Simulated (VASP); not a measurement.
# Nb (Im-3m) in VASP: single point with PBE

Aim: the single point of Nb with PBE.

Everything below comes from runs of VASP 6.6.1. Logs are shortened: lines on timing, memory, paths and dates and some standing lists are left out, and cuts for length are marked.

**1. The cell of the first run**

It takes space group Im-3m (No. 229, cubic). Conventional cell: a = 3.311 Å, b = 3.311 Å, c = 3.311 Å, α = 90.00°, β = 90.00°, γ = 90.00°. Within 3.8 Å of Nb (site symmetry m-3m) lie 14 Nb at 2.87 to 3.31 Å.

**2. Single point, PBE**

The input, INCAR:

```
SYSTEM = Nb
ALGO = Normal
EDIFF = 1E-6
ENCUT = 500
GGA = PE
GGA_COMPAT = .False.
ISIF = 2
ISMEAR = 0
LASPH = .True.
LCHARG = .False.
LREAL = .False.
LWAVE = .False.
NBANDS = 12
NELM = 120
PREC = Accurate
SIGMA = 0.1
```

The input, KPOINTS:

```
k-points
0
Gamma
  18 18 18
  0 0 0
```

The input, POSCAR:

```
Nb
1.0
   -1.6556196588      1.6556196588      1.6556196588
    1.6556196588     -1.6556196588      1.6556196588
    1.6556196588      1.6556196588     -1.6556196588
Nb
1
Direct
    0.0000000000      0.0000000000      0.0000000000
```

Potentials or basis: VASP PAW PBE potentials, release 64 (Nb_sv).

Launch:

```sh
cat potpaw_PBE.64/Nb_sv/POTCAR > POTCAR
mpirun -np 1 vasp_std > vasp.out
```

OUTCAR:

```text
SYSTEM = Nb
   EDIFF = 1E-6
   ENCUT = 500
   GGA = PE
   ISIF = 2
   ISMEAR = 0
   LASPH = .True.
   LREAL = .False.
   NELM = 120
   PREC = Accurate

 ion  position               nearest neighbor table
   1  0.000  0.000  0.000-

  LATTYP: Found a body centered cubic cell.
 ALAT       =     3.3112393176

  Lattice vectors:

 A1 = (  -1.6556196588,   1.6556196588,   1.6556196588)
 A2 = (   1.6556196588,  -1.6556196588,   1.6556196588)
 A3 = (   1.6556196588,   1.6556196588,  -1.6556196588)

Analysis of symmetry for initial positions (statically):
=====================================================================
 Subroutine PRICEL returns:
 Original cell was already a primitive cell.

 Routine SETGRP: Setting up the symmetry group for a
 body centered cubic supercell.

 Subroutine GETGRP returns: Found 48 space group operations
 (whereof 48 operations were pure point group operations)
 out of a pool of 48 trial point group operations.

The static configuration has the point symmetry O_h .

Analysis of symmetry for dynamics (positions and initial velocities):
=====================================================================
 Subroutine PRICEL returns:
 Original cell was already a primitive cell.

 Routine SETGRP: Setting up the symmetry group for a
 body centered cubic supercell.

 Subroutine GETGRP returns: Found 48 space group operations
 (whereof 48 operations were pure point group operations)
 out of a pool of 48 trial point group operations.

The dynamic configuration has the point symmetry O_h .

 Subroutine INISYM returns: Found 48 space group operations
 (whereof 48 operations are pure point group operations),
 and found     1 'primitive' translations

----------------------------------------------------------------------------------------

                                     Primitive cell

  volume of cell :      18.1527

  direct lattice vectors                    reciprocal lattice vectors
    -1.655619659  1.655619659  1.655619659     0.000000000  0.302001729  0.302001729
     1.655619659 -1.655619659  1.655619659     0.302001729  0.000000000  0.302001729
     1.655619659  1.655619659 -1.655619659     0.302001729  0.302001729  0.000000000

  length of vectors
     2.867617367  2.867617367  2.867617367     0.427094941  0.427094941  0.427094941

  position of ions in fractional coordinates (direct lattice)
     0.000000000  0.000000000  0.000000000

  ion indices of the primitive-cell ions
   primitive index   ion index
                 1           1

----------------------------------------------------------------------------------------

 KPOINTS: k-points

Automatic generation of k-mesh.
 Grid dimensions read from file:
 generate k-points for:   18   18   18

 Generating k-lattice:

  Cartesian coordinates                     Fractional coordinates (reciprocal lattice)
     0.000000000  0.016777874  0.016777874     0.055555556  0.000000000  0.000000000
     0.016777874  0.000000000  0.016777874     0.000000000  0.055555556  0.000000000
     0.016777874  0.016777874  0.000000000     0.000000000  0.000000000  0.055555556

  Length of vectors
     0.023727497  0.023727497  0.023727497

  Shift w.r.t. Gamma in fractional coordinates (k-lattice)
     0.000000000  0.000000000  0.000000000

 Subroutine IBZKPT returns following result:
 ===========================================

 Found    195 irreducible k-points:

 Following reciprocal coordinates:
            Coordinates               Weight
  0.000000  0.000000  0.000000      1.000000
  0.055556  0.000000  0.000000     12.000000
  0.111111  0.000000  0.000000     12.000000
  0.166667  0.000000  0.000000     12.000000
  0.222222  0.000000  0.000000     12.000000
  0.277778  0.000000  0.000000     12.000000
[... 16 lines left out ...]
  0.333333  0.111111  0.000000     48.000000
  0.388889  0.111111  0.000000     48.000000
 [... further k-points ...]
   k-points           NKPTS =    195   k-points in BZ     NKDIM =    195   number of bands    NBANDS=     12
   number of dos      NEDOS =    301   number of ions     NIONS =      1
   total plane-waves  NPLWV =  13824
   dimension x,y,z NGX =    24 NGY =   24 NGZ =   24
   dimension x,y,z NGXF=    48 NGYF=   48 NGZF=   48
   ions per type =               1
   NGX,Y,Z   is equivalent  to a cutoff of  13.91, 13.91, 13.91 a.u.
   NGXF,Y,Z  is equivalent  to a cutoff of  27.83, 27.83, 27.83 a.u.
 SYSTEM =  Nb
   PREC   = accura    normal or accurate (medium, high low for compatibility)
   ISTART =      0    job   : 0-new  1-cont  2-samecut
   ICHARG =      2    charge: 1-file 2-atom 10-const
   ISPIN  =      1    spin polarized calculation?
   LNONCOLLINEAR =      F non collinear calculations
   LSORBIT =      F    spin-orbit coupling
   LASPH  =      T    aspherical Exc in radial PAW
   ENCUT  =  500.0 eV  36.75 Ry    6.06 a.u.   5.23  5.23  5.23*2*pi/ulx,y,z
   NELM   =    120;   NELMIN=  2; NELMDL= -5     # of ELM steps
   EDIFF  = 0.1E-05   stopping-criterion for ELM
   LREAL  =      F    real-space projection
   EDIFFG = 0.1E-04   stopping-criterion for IOM
   NSW    =      0    number of steps for IOM
   IBRION =     -1    ionic relax: 0-MD 1-quasi-New 2-CG
   NFREE  =      0    steps in history (QN), initial steepest desc. (CG)
   ISIF   =      2    stress and relaxation
   ISYM   =      2    0-nonsym 1-usesym 2-fastsym
   POTIM  = 0.5000    time-step for ionic-motion
   TEBEG  =    0.0;   TEEND  =   0.0 temperature during run
   PSTRESS=    0.0 pullay stress
   NELECT =      13.0000    total number of electrons
   NUPDOWN=      -1.0000    fix difference up-down
   EMIN   =  10.00;   EMAX   =-10.00  energy-range for DOS
   EFERMI =   0.00;   METHOD = LEGACY
   ISMEAR =     0;   SIGMA  =   0.10  broadening in eV -4-tet -1-fermi 0-gaus
   EFERMI_NEDOS =   21; number of points for ismear=-14 and -15
   IALGO  =     38    algorithm
   IMIX   =      4    mixing-type and parameters
     AMIX     =   0.40;   BMIX     =  1.00
     AMIX_MAG =   1.60;   BMIX_MAG =  1.00
  volume/ion in A,a.u.               =      18.15       122.50
  Fermi-wavevector in a.u.,A,eV,Ry     =   1.464678  2.767839 29.188313  2.145281
  Thomas-Fermi vector in A             =   2.580625
   LORBIT       =      0    0 simple, 1 ext, 2 COOP (PROOUT), +10 PAW based schemes
   GGA     = PE    functional components
   LHFCALC =     F    Hartree Fock is set to
   AEXX    =    0.0000 exact exchange contribution
   IVDW    =     0    specifies the selected vdW correction
   LEPSILON=     F    determine dielectric tensor
   LRPA    =     F    only Hartree local field effects (RPA)
 non-spin polarized calculation
 Gauss-broadening in eV      SIGMA  =   0.10
  energy-cutoff  :      500.00
  volume of cell :       18.15
 maximum number of plane-waves:       473
 NGX is ok and might be reduce to    24

 number of electron      13.0000000 magnetization

 Free energy of the ion-electron system (eV)
  ---------------------------------------------------
  ext. energy  EPLUGINS =         0.00000000
  ---------------------------------------------------
  free energy    TOTEN  =       -10.21969395 eV

  energy without entropy =      -10.21130180  energy(sigma->0) =      -10.21549787

 E-fermi :  11.0509     XC(G=0): -12.4604

 val. band max:       11.0445734938   @ k =   0.3333   0.2222   0.0000
 cond. band min:      11.0570451470   @ k =   0.2778   0.0556   0.0000
 fundamental gap:      0.0124716531
 Fermi energy:        11.0509059944

 k-point     1 :       0.0000    0.0000    0.0000
  band No.  band energies     occupation
      1     -43.3112      2.00000
      2     -18.6247      2.00000
      3     -18.6247      2.00000
      4     -18.6247      2.00000
      5       5.1393      2.00000
      6      11.4374      0.00000
      7      11.4374      0.00000
      8      11.4374      0.00000
      9      14.3212      0.00000
     10      14.3212      0.00000
     11      25.2687      0.00000
     12      25.2687      0.00000

 k-point     2 :       0.0556    0.0000    0.0000
  band No.  band energies     occupation
      1     -43.3041      2.00000
      2     -18.6677      2.00000
      3     -18.6378      2.00000
      4     -18.6250      2.00000
      5       5.2664      2.00000
      6      11.3591      0.00001
      7      11.4196      0.00000
      8      11.5583      0.00000
      9      14.1989      0.00000
     10      14.3214      0.00000
     11      25.3736      0.00000
     12      25.4885      0.00000

 k-point     3 :       0.1111    0.0000    0.0000
  band No.  band energies     occupation
      1     -43.2839      2.00000
      2     -18.7905      2.00000
      3     -18.6752      2.00000
      4     -18.6260      2.00000
      5       5.6308      2.00000
      6      11.1428      0.19389
      7      11.3435      0.00003
      8      11.9162      0.00000
      9      13.9365      0.00000
     10      14.3281      0.00000
     11      25.6309      0.00000
     12      26.1260      0.00000

 k-point     4 :       0.1667    0.0000    0.0000
  band No.  band energies     occupation
      1     -43.2527      2.00000
      2     -18.9751      2.00000
      3     -18.7322      2.00000
      4     -18.6276      2.00000
      5       6.1774      2.00000
      6      10.8338      1.99786
      7      11.1780      0.07224
      8      12.4972      0.00000
      9      13.7446      0.00000
     10      14.3562      0.00000
     11      25.8395      0.00000
     12      27.0770      0.00000

 k-point     5 :       0.2222    0.0000    0.0000
  band No.  band energies     occupation
      1     -43.2142      2.00000
      2     -19.1960      2.00000
      3     -18.8012      2.00000
      4     -18.6295      2.00000
      5       6.7952      2.00000
      6      10.4860      2.00000
      7      10.9966      1.55738
      8      13.2771      0.00000
      9      13.7444      0.00000
     10      14.4221      0.00000
     11      25.6682      0.00000
     12      27.1869      0.00000
[... 228 lines left out ...]
      1     -43.1602      2.00000
      2     -19.4544      2.00000
      3     -18.8885      2.00000
      4     -18.6842      2.00000
      5       7.6273      2.00000
      6      10.1528      2.00000
      7      10.6320      2.00000
      8      13.5886      0.00000
      9      14.7329      0.00000
     10      14.8705      0.00000
     11      25.3191      0.00000
     12      26.4763      0.00000

 k-point    22 :       0.2778    0.1111    0.0000
  band No.  band energies     occupation
      1     -43.1234      2.00000
      2     -19.6324      2.00000
      3     -18.9699      2.00000
      4     -18.6887      2.00000
      5       7.8645      2.00000
      6       9.8835      2.00000
      7      10.9645      1.77825
      8      13.8350      0.00000
      9      14.9445      0.00000
     10      15.8641      0.00000
     11      24.3839      0.00000
     12      25.4845      0.00000

 k-point    23 :       0.3333    0.1111    0.0000
  band No.  band energies     occupation
      1     -43.0932      2.00000
      2     -19.7744      2.00000
      3     -19.0367      2.00000
      4     -18.6919      2.00000
      5       7.8468      2.00000
      6       9.6867      2.00000
      7      11.5763      0.00000
      8      14.0898      0.00000
      9      15.0823      0.00000
     10      16.9112      0.00000
     11      23.5714      0.00000
     12      24.3555      0.00000

 k-point    24 :       0.3889    0.1111    0.0000
  band No.  band energies     occupation
      1     -43.0734      2.00000
      2     -19.8658      2.00000
      3     -19.0803      2.00000
      4     -18.6938      2.00000
      5       7.7618      2.00000
      6       9.5658      2.00000
      7      12.1580      0.00000
      8      14.2054      0.00000
      9      15.2730      0.00000
     10      17.7342      0.00000
     11      22.8815      0.00000
     12      23.5882      0.00000

 [... further k-points ...]

------------------------ aborting loop because EDIFF is reached ----------------------------------------

  FORCE on cell =-STRESS in cart. coord.  units (eV):
  Direction    XX          YY          ZZ          XY          YZ          ZX
  --------------------------------------------------------------------------------------
  -------------------------------------------------------------------------------------
  Total       -0.0436603     -0.0436603     -0.0436603     -0.0000000      0.0000000      0.0000000
  in kB       -3.8535015     -3.8535015     -3.8535015     -0.0000000      0.0000000      0.0000000
  external PRESSURE =      -3.8535015 kB  Pullay stress =       0.0000000 kB

 VOLUME and BASIS-vectors are now :
 -----------------------------------------------------------------------------
  energy-cutoff  :      500.00
  volume of cell :       18.15
      direct lattice vectors                 reciprocal lattice vectors
    -1.655619659  1.655619659  1.655619659     0.000000000  0.302001729  0.302001729
     1.655619659 -1.655619659  1.655619659     0.302001729  0.000000000  0.302001729
     1.655619659  1.655619659 -1.655619659     0.302001729  0.302001729  0.000000000

 POSITION                                       TOTAL-FORCE (eV/Angst)
 -----------------------------------------------------------------------------------
      0.00000      0.00000      0.00000        -0.000000      0.000000     -0.000000
 -----------------------------------------------------------------------------------
    total drift:                                0.000000      0.000000     -0.000000

  FREE ENERGIE OF THE ION-ELECTRON SYSTEM (eV)
  ---------------------------------------------------
  free  energy   TOTEN  =       -10.2196939533 eV

  energy  without entropy=      -10.2113017966  energy(sigma->0) =      -10.21549787
```

It took 11 s on 1 thread of Intel Xeon 8481C, shared host; peak memory 0.17 GiB.

What came out:

```
Free energy            : -10.2197 eV
Pressure               : -0.4 GPa
Band gap on the k mesh : zero (an odd number of electrons rules out a gap without spin polarisation)
```
